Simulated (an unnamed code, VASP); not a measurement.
**TiO2 in VASP and in the unnamed code**

INCAR

```
PREC = Accurate
ENCUT = 520
EDIFF = 1E-6
ISMEAR = 0
SIGMA = 0.1
LREAL = F
LASPH = T
NELM = 150
ALGO = Normal
ISIF = 2
LWAVE = F
LCHARG = F
ISPIN = 2
MAGMOM = 1 1 0 0 0 0
LORBIT = 11
LMAXMIX = 4
GGA = PE
NBANDS = 37
```

The input KPOINTS:

```
Automatic mesh
0
Gamma
  6 6 6
```

The input POSCAR:

```
TiO2
1.0
   -1.8925000400      1.8925000400      4.7569999700
    1.8925000400     -1.8925000400      4.7569999700
    1.8925000400      1.8925000400     -4.7569999700
Ti O
2 4
Direct
    0.0000000000      0.0000000000      0.0000000000
    0.7500000000      0.2500000000      0.5000000000
    0.2066000000      0.2066000000      0.0000000000
    0.9566000000      0.4566000000      0.5000000000
    0.5434000000      0.0434000000      0.5000000000
    0.7934000000      0.7934000000      0.0000000000
```

Input for the unnamed code:

```yaml
crystal:
  lattice:
    - [-1.89250004, 1.89250004, 4.75699997]
    - [1.89250004, -1.89250004, 4.75699997]
    - [1.89250004, 1.89250004, -4.75699997]
  atoms:
    - { symbol: Ti, position: [0.0, 0.0, 0.0], spin: 1.0 }
    - { symbol: Ti, position: [0.75, 0.25, 0.5], spin: 1.0 }
    - { symbol: O, position: [0.2066, 0.2066, 0.0] }
    - { symbol: O, position: [0.9566, 0.4566, 0.5] }
    - { symbol: O, position: [0.5434, 0.0434, 0.5] }
    - { symbol: O, position: [0.7934, 0.7934, 0.0] }
basis:
  ecutwfc: 420
kpoints:
  mp_grid: { grid: [6, 6, 6] }
hamiltonian:
  xc: pbe
scf:
  occupations: { method: gaussian, width: 0.1 }
  lower_state_search: "off"
output:
  forces: true
  stress: true
  eigenvalues: true
  populations: true
magnetization:
  spin_polarized: true
```

Alike in both runs: task single point; functional PBE; k mesh 6 × 6 × 6; occupations gaussian, width 0.1 eV; collinear spin.

```csv
,VASP,unnamed code
version,VASP 6.6.1,unnamed code
potentials or method,"VASP PAW PBE potentials, release 64 (Ti_sv, O)","scalar-relativistic, plane waves, PAW"
plane-wave cutoff (eV),520,420
valence electrons in the cell,48,48
```

|  | VASP | unnamed code | unnamed code less VASP |
| --- | --- | --- | --- |
| gap on the k mesh at the Fermi level (eV) | 2.20 | 2.22 | +0.024 |
| least direct gap on the mesh (eV) | 2.46 | 2.48 | +0.022 |
| pressure (GPa) | 6.6 | 5.9 | -0.69 |
| traceless stress, the component that is largest in VASP (GPa) | 2.81 | 2.70 | -0.109 |
| rms of the force components (eV/Å) | 0.170 | 0.158 | -0.0117 |
| net moment per atom (μB) | 0.00 | 0.00 | 0.000 |

Atom by atom the forces differ by 0.012 eV/Å (rms over components). The unnamed code's warnings: seeded moment not kept.

How long it took:

|  | VASP | unnamed code |
| --- | --- | --- |
| wall time | not given | 23 s |
| run on | 1 core | 1 thread |
| processor | Intel Xeon 8259CL | Intel Xeon Platinum 8259CL (Skylake/Cascade Lake) |
| launch command | `mpirun -np 1 vasp_std > vasp.out` | `dft run input.yaml --threads 1 --pin off --max-ram 2560MiB --backend cpu --events-out ev --progress --plain --runs-dir out` |

Each run was timed once on a host shared with other jobs, which can slow it. A time includes anything else that the run computed. The unnamed code was a development build. These times show the scale of the cost.
